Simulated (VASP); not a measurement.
# Ga2O3 (C2/m) in VASP: notebook

Ga2O3 is run at these levels: PBE, LDA; tasks: electric field gradients.

Everything below comes from runs of VASP 6.6.1. Logs are shortened: lines on timing, memory, paths and dates and some standing lists are left out, and cuts for length are marked.

## (1) The cell of the first run

The structure is monoclinic, space group C2/m (No. 12). Conventional cell: a = 12.214 Å, b = 3.037 Å, c = 5.798 Å, α = 90.00°, β = 103.83°, γ = 90.00°. Ga (site symmetry m) has 4 O at 1.83 to 1.86 Å within 2.4 Å. Within 2.6 Å of Ga (site symmetry m) lie 6 O at 1.94 to 2.07 Å. Within 2.4 Å of O (site symmetry m) lie 3 Ga at 1.83 to 1.94 Å. Within 2.5 Å of O (site symmetry m) lie 4 Ga at 1.86 to 2.07 Å. O (site symmetry m) has 3 Ga at 1.83 to 1.94 Å within 2.4 Å.

## (2) Electric field gradients, PBE

File INCAR:

```
SYSTEM = Ga2O3
PREC = Accurate ; ENCUT = 520
EDIFF = 1E-8 ; ISMEAR = -1
SIGMA = 0.02 ; LREAL = .False.
LASPH = .True. ; NELM = 60
ALGO = Normal ; ISIF = 2
LWAVE = .False. ; LCHARG = .False.
GGA = PE ; LEFG = .True.
NBANDS = 55 ; KPAR = 4
```

File KPOINTS:

```
regular mesh
0
Gamma
  10 10 6
  0 0 0
```

File POSCAR:

```
Ga2O3
1.0
    6.1070000000     -1.5185500000      0.0000000000
    6.1070000000      1.5185500000      0.0000000000
   -1.3859888959      0.0000000000      5.6300087380
Ga O
4 6
Direct
    0.0905000000      0.0905000000      0.7946000000
    0.9095000000      0.9095000000      0.2054000000
    0.6586600000      0.6586600000      0.3140200000
    0.3413400000      0.3413400000      0.6859800000
    0.1645000000      0.1645000000      0.1098000000
    0.8355000000      0.8355000000      0.8902000000
    0.1733000000      0.1733000000      0.5632000000
    0.8267000000      0.8267000000      0.4368000000
    0.4959000000      0.4959000000      0.2566000000
    0.5041000000      0.5041000000      0.7434000000
```

Potentials or basis: VASP PAW PBE potentials, release 64 (Ga_d, O).

Started as:

```console
> cat potpaw_PBE.64/Ga_d/POTCAR potpaw_PBE.64/O/POTCAR > POTCAR
> mpirun -np 4 vasp_std > vasp.out
```

OUTCAR:

```text
SYSTEM = Ga2O3
   PREC = Accurate
   ENCUT = 520
   EDIFF = 1E-8
   ISMEAR = -1
   LREAL = .False.
   LASPH = .True.
   NELM = 60
   ISIF = 2
   GGA = PE

 ion  position               nearest neighbor table
   1  0.090  0.090  0.795-  10 1.83  10 1.83   5 1.83   7 1.86
   2  0.910  0.910  0.205-   9 1.83   9 1.83   6 1.83   8 1.86
   3  0.659  0.659  0.314-   9 1.94   5 1.94   5 1.94   8 2.01   7 2.07   7 2.07
   4  0.341  0.341  0.686-  10 1.94   6 1.94   6 1.94   7 2.01   8 2.07   8 2.07
   5  0.164  0.164  0.110-   1 1.83   3 1.94   3 1.94
   6  0.836  0.836  0.890-   2 1.83   4 1.94   4 1.94
   7  0.173  0.173  0.563-   1 1.86   4 2.01   3 2.07   3 2.07
   8  0.827  0.827  0.437-   2 1.86   3 2.01   4 2.07   4 2.07
   9  0.496  0.496  0.257-   2 1.83   2 1.83   3 1.94
  10  0.504  0.504  0.743-   1 1.83   1 1.83   4 1.94

  LATTYP: Found a base centered monoclinic cell.
 ALAT       =    12.2140000000
 B/A-ratio  =     0.2486572785
 C/A-ratio  =     0.4747093499
 COS(beta)  =    -0.2390419096

  Lattice vectors:

 A1 = (   6.1070000000,  -1.5185500000,   0.0000000000)
 A2 = (   6.1070000000,   1.5185500000,   0.0000000000)
 A3 = (  -1.3859888959,   0.0000000000,   5.6300087380)

Analysis of symmetry for initial positions (statically):
=====================================================================
 Subroutine PRICEL returns:
 Original cell was already a primitive cell.

 Routine SETGRP: Setting up the symmetry group for a
 base centered monoclinic supercell.

 Subroutine GETGRP returns: Found  4 space group operations
 (whereof  4 operations were pure point group operations)
 out of a pool of  4 trial point group operations.

The static configuration has the point symmetry C_2h.

Analysis of symmetry for dynamics (positions and initial velocities):
=====================================================================
 Subroutine PRICEL returns:
 Original cell was already a primitive cell.

 Routine SETGRP: Setting up the symmetry group for a
 base centered monoclinic supercell.

 Subroutine GETGRP returns: Found  4 space group operations
 (whereof  4 operations were pure point group operations)
 out of a pool of  4 trial point group operations.

The dynamic configuration has the point symmetry C_2h.

 Subroutine INISYM returns: Found  4 space group operations
 (whereof  4 operations are pure point group operations),
 and found     1 'primitive' translations

----------------------------------------------------------------------------------------

                                     Primitive cell

  volume of cell :     104.4230

  direct lattice vectors                    reciprocal lattice vectors
     6.107000000 -1.518550000  0.000000000     0.081873260 -0.329261467  0.020155462
     6.107000000  1.518550000  0.000000000     0.081873260  0.329261467  0.020155462
    -1.385988896  0.000000000  5.630008738     0.000000000  0.000000000  0.177619618

  length of vectors
     6.292967750  6.292967750  5.798100000     0.339886138  0.339886138  0.177619618

  position of ions in fractional coordinates (direct lattice)
     0.090500000  0.090500000  0.794600000
     0.909500000  0.909500000  0.205400000
     0.658660000  0.658660000  0.314020000
     0.341340000  0.341340000  0.685980000
     0.164500000  0.164500000  0.109800000
     0.835500000  0.835500000  0.890200000
     0.173300000  0.173300000  0.563200000
     0.826700000  0.826700000  0.436800000
     0.495900000  0.495900000  0.256600000
     0.504100000  0.504100000  0.743400000

  ion indices of the primitive-cell ions
   primitive index   ion index
                 1           1
                 2           2
                 3           3
                 4           4
                 5           5
[... 87 lines left out ...]
   PSTRESS=    0.0 pullay stress
   NELECT =      88.0000    total number of electrons
   NUPDOWN=      -1.0000    fix difference up-down
   EMIN   =  10.00;   EMAX   =-10.00  energy-range for DOS
   EFERMI =   0.00;   METHOD = LEGACY
   ISMEAR =    -1;   SIGMA  =   0.02  broadening in eV -4-tet -1-fermi 0-gaus
   EFERMI_NEDOS =   21; number of points for ismear=-14 and -15
   IALGO  =     38    algorithm
   IMIX   =      4    mixing-type and parameters
     AMIX     =   0.40;   BMIX     =  1.00
     AMIX_MAG =   1.60;   BMIX_MAG =  1.00
  volume/ion in A,a.u.               =      10.44        70.47
  Fermi-wavevector in a.u.,A,eV,Ry     =   1.546335  2.922150 32.533613  2.391153
  Thomas-Fermi vector in A             =   2.651586
   LORBIT       =      0    0 simple, 1 ext, 2 COOP (PROOUT), +10 PAW based schemes
   GGA     = PE    functional components
   LHFCALC =     F    Hartree Fock is set to
   AEXX    =    0.0000 exact exchange contribution
   IVDW    =     0    specifies the selected vdW correction
   LEPSILON=     F    determine dielectric tensor
   LRPA    =     F    only Hartree local field effects (RPA)
 non-spin polarized calculation
  energy-cutoff  :      520.00
  volume of cell :      104.42
 maximum number of plane-waves:      2846
   NGX = 23   NGY = 23   NGZ = 21

 number of electron      88.0000020 magnetization

 Free energy of the ion-electron system (eV)
  ---------------------------------------------------
  ext. energy  EPLUGINS =         0.00000000
  ---------------------------------------------------
  free energy    TOTEN  =       -59.50441860 eV

  energy without entropy =      -59.50441860  energy(sigma->0) =      -59.50441860

 E-fermi :   4.3463     XC(G=0): -11.6435

 val. band max:        3.9038528469   @ k =   0.5000   0.4000   0.5000
 cond. band min:       6.3200243105   @ k =   0.0000   0.0000   0.0000
 fundamental gap:      2.4161714636
 Fermi energy:         4.3462930733

 k-point     1 :       0.0000    0.0000    0.0000
  band No.  band energies     occupation
      1     -15.0581      2.00000
      2     -13.8908      2.00000
      3     -13.8567      2.00000
      4     -13.7347      2.00000
      5     -13.2620      2.00000
      6     -13.2473      2.00000
[... 1381 lines left out ...]
     54      15.3154      0.00000
     55      16.5490      0.00000

 [... further k-points ...]

------------------------ aborting loop because EDIFF is reached ----------------------------------------

  FORCE on cell =-STRESS in cart. coord.  units (eV):
  Direction    XX          YY          ZZ          XY          YZ          ZX
  --------------------------------------------------------------------------------------
  -------------------------------------------------------------------------------------
  Total        6.4852702      7.1535291      6.3076628      0.0000000      0.0000000      0.1112791
  in kB       99.5044664    109.7576633     96.7794097      0.0000000      0.0000000      1.7073720
  external PRESSURE =     102.0138465 kB  Pullay stress =       0.0000000 kB

 VOLUME and BASIS-vectors are now :
 -----------------------------------------------------------------------------
  energy-cutoff  :      520.00
  volume of cell :      104.42
      direct lattice vectors                 reciprocal lattice vectors
     6.107000000 -1.518550000  0.000000000     0.081873260 -0.329261467  0.020155462
     6.107000000  1.518550000  0.000000000     0.081873260  0.329261467  0.020155462
    -1.385988896  0.000000000  5.630008738     0.000000000  0.000000000  0.177619618

 POSITION                                       TOTAL-FORCE (eV/Angst)
 -----------------------------------------------------------------------------------
      0.00406      0.00000      4.47360         0.108940      0.000000      0.068942
     10.82395      0.00000      1.15640        -0.108940      0.000000     -0.068942
      7.60965      0.00000      1.76794        -0.032573      0.000000      0.058743
      3.21837      0.00000      3.86207         0.032573      0.000000     -0.058743
      1.85702      0.00000      0.61817         0.223397      0.000000     -0.099613
      8.97099      0.00000      5.01183        -0.223397      0.000000      0.099613
      1.33610      0.00000      3.17082        -0.032423      0.000000     -0.048579
      9.49191      0.00000      2.45919         0.032423      0.000000      0.048579
      5.70128      0.00000      1.44466         0.164231      0.000000      0.056643
      5.12673      0.00000      4.18535        -0.164231      0.000000     -0.056643
 -----------------------------------------------------------------------------------
    total drift:                                0.000000      0.000000      0.000000

  FREE ENERGIE OF THE ION-ELECTRON SYSTEM (eV)
  ---------------------------------------------------
  free  energy   TOTEN  =       -59.5044186048 eV

  energy  without entropy=      -59.5044186048  energy(sigma->0) =      -59.50441860

 Electric field gradients (V/A^2)
---------------------------------------------------------------------
 ion       V_xx      V_yy      V_zz      V_xy      V_xz      V_yz
---------------------------------------------------------------------
   1      34.110    -6.127   -27.983    -0.000     8.676    -0.000
   2      34.110    -6.127   -27.983     0.000     8.676    -0.000
   3      -7.995   -14.431    22.426    -0.000   -10.245    -0.000
   4      -7.995   -14.431    22.426     0.000   -10.245     0.000
   5     -85.234    25.268    59.966     0.000     6.072    -0.000
   6     -85.234    25.268    59.966     0.000     6.072    -0.000
   7       7.355   -21.690    14.336     0.000   -29.198    -0.000
   8       7.355   -21.690    14.336    -0.000   -29.198    -0.000
   9      48.256    53.675  -101.931    -0.000    38.390     0.000
  10      48.256    53.675  -101.931     0.000    38.390     0.000
---------------------------------------------------------------------

 Electric field gradients after diagonalization (V/A^2)
 (convention: |V_zz| > |V_xx| > |V_yy|)
----------------------------------------------------------------------
 ion       V_xx      V_yy      V_zz     asymmetry (V_yy - V_xx)/ V_zz
----------------------------------------------------------------------
   1     -29.172    -6.127    35.299       0.653
   2     -29.172    -6.127    35.299       0.653
   3     -14.431   -11.123    25.555       0.129
   4     -14.431   -11.123    25.555       0.129
   5      60.220    25.268   -85.488       0.409
   6      60.220    25.268   -85.488       0.409
   7     -21.690   -18.560    40.251       0.078
   8     -21.690   -18.560    40.251       0.078
   9      57.500    53.675  -111.175       0.034
  10      57.500    53.675  -111.175       0.034
----------------------------------------------------------------------

           NMR quadrupolar parameters

 Cq : quadrupolar parameter    Cq=e*Q*V_zz/h
 eta: asymmetry parameters     (V_yy - V_xx)/ V_zz
 Q  : nuclear electric quadrupole moment in mb (millibarn)
----------------------------------------------------------------------
 ion       Cq(MHz)       eta       Q (mb)
----------------------------------------------------------------------
   1       0.085       0.653       1.000
   2       0.085       0.653       1.000
   3       0.062       0.129       1.000
   4       0.062       0.129       1.000
   5      -0.207       0.409       1.000
   6      -0.207       0.409       1.000
   7       0.097       0.078       1.000
   8       0.097       0.078       1.000
   9      -0.269       0.034       1.000
  10      -0.269       0.034       1.000
----------------------------------------------------------------------
```

It took 4.7 min on 4 MPI ranks of Intel Xeon 6975P-C (Granite Rapids), shared host; peak memory 0.81 GiB.

What came out:

| Quantity | Value |
| --- | --- |
| Free energy | -59.5044 eV |
| Pressure | 10.2 GPa |
| Largest force | 0.245 eV/Å |
| Band gap on the k mesh | 2.42 eV (least direct gap 2.44 eV) |
| Largest electric field gradient by atom | Ga +35.3, +25.6 (each value once); O -85.5, +40.3, -111.2 (each value once) V/Å² |

Forces in eV/Å, atoms in the order of the input:
```
Ga   0.109  0.000  0.069
Ga  -0.109  0.000 -0.069
Ga  -0.033  0.000  0.059
Ga   0.033  0.000 -0.059
O    0.223  0.000 -0.100
O   -0.223  0.000  0.100
O   -0.032  0.000 -0.049
O    0.032  0.000  0.049
O    0.164  0.000  0.057
O   -0.164  0.000 -0.057
```

Electric field gradients, principal values (V/Å²):
| atom | least | middle | greatest (by size) |
| --- | --- | --- | --- |
| 1 Ga | -6.127 | -29.172 | 35.299 |
| 2 Ga | -6.127 | -29.172 | 35.299 |
| 3 Ga | -11.123 | -14.431 | 25.555 |
| 4 Ga | -11.123 | -14.431 | 25.555 |
| 5 O | 25.268 | 60.220 | -85.488 |
| 6 O | 25.268 | 60.220 | -85.488 |
| 7 O | -18.560 | -21.690 | 40.251 |
| 8 O | -18.560 | -21.690 | 40.251 |
| 9 O | 53.675 | 57.500 | -111.175 |
| 10 O | 53.675 | 57.500 | -111.175 |

Caveat: the cell stands under pressure; without QUAD_EFG the Cq values of the log hold for a quadrupole moment of 1 mb, not for the nuclei. As with any semilocal functional, this PBE gap is likely too small.

## (3) Electric field gradients, LDA

File INCAR:

```
SYSTEM = Ga2O3
PREC = Accurate
ENCUT = 520
EDIFF = 1E-8
ISMEAR = -1
SIGMA = 0.02
LREAL = .FALSE.
LASPH = .TRUE.
NELM = 80
ALGO = Normal
ISIF = 2
LWAVE = .FALSE.
LCHARG = .FALSE.
GGA = CA
LEFG = .TRUE.
NBANDS = 55
KPAR = 4
```

File KPOINTS:

```
Automatic mesh
0
G
  10 10 6
  0 0 0
```

File POSCAR:

```
Ga2O3
1.0
    6.1070000000     -1.5185500000      0.0000000000
    6.1070000000      1.5185500000      0.0000000000
   -1.3859888959      0.0000000000      5.6300087380
Ga O
4 6
Direct
    0.0911833854      0.0911833854      0.7953103732
    0.9088166146      0.9088166146      0.2046896268
    0.6595088908      0.6595088908      0.3127354657
    0.3404911092      0.3404911092      0.6872645343
    0.1689536157      0.1689536157      0.1084335272
    0.8310463843      0.8310463843      0.8915664728
    0.1722026499      0.1722026499      0.5603133890
    0.8277973501      0.8277973501      0.4396866110
    0.4967068351      0.4967068351      0.2537038787
    0.5032931649      0.5032931649      0.7462961213
```

Potentials or basis: VASP PAW LDA potentials, release 64 (Ga_d, O).

Started as:

```console
> cat potpaw_LDA.64/Ga_d/POTCAR potpaw_LDA.64/O/POTCAR > POTCAR
> mpirun -np 4 vasp_std > vasp.out
```

OUTCAR:

```text
SYSTEM = Ga2O3
   PREC = Accurate
   ENCUT = 520
   EDIFF = 1E-8
   ISMEAR = -1
   LREAL = .FALSE.
   LASPH = .TRUE.
   NELM = 80
   ISIF = 2
   GGA = CA

 ion  position               nearest neighbor table
   1  0.091  0.091  0.795-   5 1.84  10 1.84  10 1.84   7 1.87
   2  0.909  0.909  0.205-   6 1.84   9 1.84   9 1.84   8 1.87
   3  0.660  0.660  0.313-   9 1.94   5 1.95   5 1.95   8 2.01   7 2.07   7 2.07
   4  0.340  0.340  0.687-  10 1.94   6 1.95   6 1.95   7 2.01   8 2.07   8 2.07
   5  0.169  0.169  0.108-   1 1.84   3 1.95   3 1.95
   6  0.831  0.831  0.892-   2 1.84   4 1.95   4 1.95
   7  0.172  0.172  0.560-   1 1.87   4 2.01   3 2.07   3 2.07
   8  0.828  0.828  0.440-   2 1.87   3 2.01   4 2.07   4 2.07
   9  0.497  0.497  0.254-   2 1.84   2 1.84   3 1.94
  10  0.503  0.503  0.746-   1 1.84   1 1.84   4 1.94

[... 1659 lines left out ...]
 (convention: |V_zz| > |V_xx| > |V_yy|)
----------------------------------------------------------------------
 ion       V_xx      V_yy      V_zz     asymmetry (V_yy - V_xx)/ V_zz
----------------------------------------------------------------------
   1     -32.194    -0.249    32.443       0.985
   2     -32.194    -0.249    32.443       0.985
   3     -13.522   -11.193    24.715       0.094
   4     -13.522   -11.193    24.715       0.094
   5      58.155    23.840   -81.995       0.418
   6      58.155    23.840   -81.995       0.418
   7     -20.583   -19.947    40.530       0.016
   8     -20.583   -19.947    40.530       0.016
   9      58.337    52.365  -110.702       0.054
  10      58.337    52.365  -110.702       0.054
----------------------------------------------------------------------

           NMR quadrupolar parameters

 Cq : quadrupolar parameter    Cq=e*Q*V_zz/h
 eta: asymmetry parameters     (V_yy - V_xx)/ V_zz
 Q  : nuclear electric quadrupole moment in mb (millibarn)
----------------------------------------------------------------------
 ion       Cq(MHz)       eta       Q (mb)
----------------------------------------------------------------------
   1       0.078       0.985       1.000
   2       0.078       0.985       1.000
   3       0.060       0.094       1.000
   4       0.060       0.094       1.000
   5      -0.198       0.418       1.000
   6      -0.198       0.418       1.000
   7       0.098       0.016       1.000
   8       0.098       0.016       1.000
   9      -0.268       0.054       1.000
  10      -0.268       0.054       1.000
----------------------------------------------------------------------
```

stdout:

```text
POSCAR found type information on POSCAR GaO
 POSCAR found :  2 types and      10 ions
 scaLAPACK will be used
 LDA part: xc-table for (Slater(with rela. corr.)+CA(PZ))
 , standard interpolation
 POSCAR, INCAR and KPOINTS ok, starting setup
 FFT: planning ... GRIDC
 FFT: planning ... GRID_SOFT
 FFT: planning ... GRID
 WAVECAR not read
 entering main loop
ion   1

ion   2

ion   3

ion   4

ion   5

ion   6

ion   7

ion   8

ion   9

ion  10
```

Wall time 3.6 min (4 MPI ranks of Intel Xeon 6975P-C (Granite Rapids), shared host); peak memory 0.77 GiB.

Results:

| Property | Result |
| --- | --- |
| Free energy | -68.2100 eV |
| Pressure | -3.5 GPa |
| Largest force | 0.230 eV/Å |
| Band gap on the k mesh | 2.28 eV (least direct gap 2.31 eV) |
| Largest electric field gradient by atom | Ga +32.4, +24.7 (each value once); O -82.0, +40.5, -110.7 (each value once) V/Å² |

Forces in eV/Å, atoms in the order of the input:
```
Ga  -0.051  0.000 -0.009
Ga   0.051  0.000  0.009
Ga  -0.012  0.000  0.007
Ga   0.012  0.000 -0.007
O   -0.224  0.000  0.052
O    0.224  0.000 -0.052
O    0.086  0.000 -0.022
O   -0.086  0.000  0.022
O   -0.070  0.000 -0.037
O    0.070  0.000  0.037
```

Levels at points of the mesh, in eV from the valence-band top:
| k point | band 40 | band 41 | band 42 | band 43 | band 44 | band 45 | band 46 | band 47 | band 48 | band 49 |
| --- | --- | --- | --- | --- | --- | --- | --- | --- | --- | --- |
| (0.00, 0.00, 0.00) | -0.71 | -0.70 | -0.52 | -0.30 | -0.03 | 2.28 | 5.48 | 6.49 | 6.56 | 7.56 |
| (0.50, 0.00, 0.00) | -1.36 | -0.80 | -0.75 | -0.49 | -0.12 | 5.41 | 6.32 | 7.03 | 7.27 | 7.76 |
| (0.50, 0.50, 0.00) | -1.16 | -0.71 | -0.70 | -0.41 | -0.18 | 4.45 | 4.70 | 5.54 | 6.33 | 7.77 |
| (0.00, 0.00, 0.50) | -1.42 | -0.76 | -0.67 | -0.51 | -0.31 | 4.65 | 4.74 | 6.59 | 6.95 | 7.57 |
| (0.50, 0.00, 0.50) | -1.28 | -1.13 | -1.08 | -0.77 | -0.69 | 6.69 | 6.72 | 7.61 | 7.76 | 8.22 |
| (0.50, 0.50, 0.50) | -0.76 | -0.72 | -0.60 | -0.58 | -0.02 | 5.04 | 5.13 | 6.11 | 6.33 | 6.84 |

Electric field gradients, principal values (V/Å²):
```tsv
atom	least	middle	greatest (by size)
1 Ga	-0.249	-32.194	32.443
2 Ga	-0.249	-32.194	32.443
3 Ga	-11.193	-13.522	24.715
4 Ga	-11.193	-13.522	24.715
5 O	23.840	58.155	-81.995
6 O	23.840	58.155	-81.995
7 O	-19.947	-20.583	40.530
8 O	-19.947	-20.583	40.530
9 O	52.365	58.337	-110.702
10 O	52.365	58.337	-110.702
```

Caveat: the cell stands under tension; without QUAD_EFG the Cq values of the log hold for a quadrupole moment of 1 mb, not for the nuclei. A k mesh can miss the band edges.
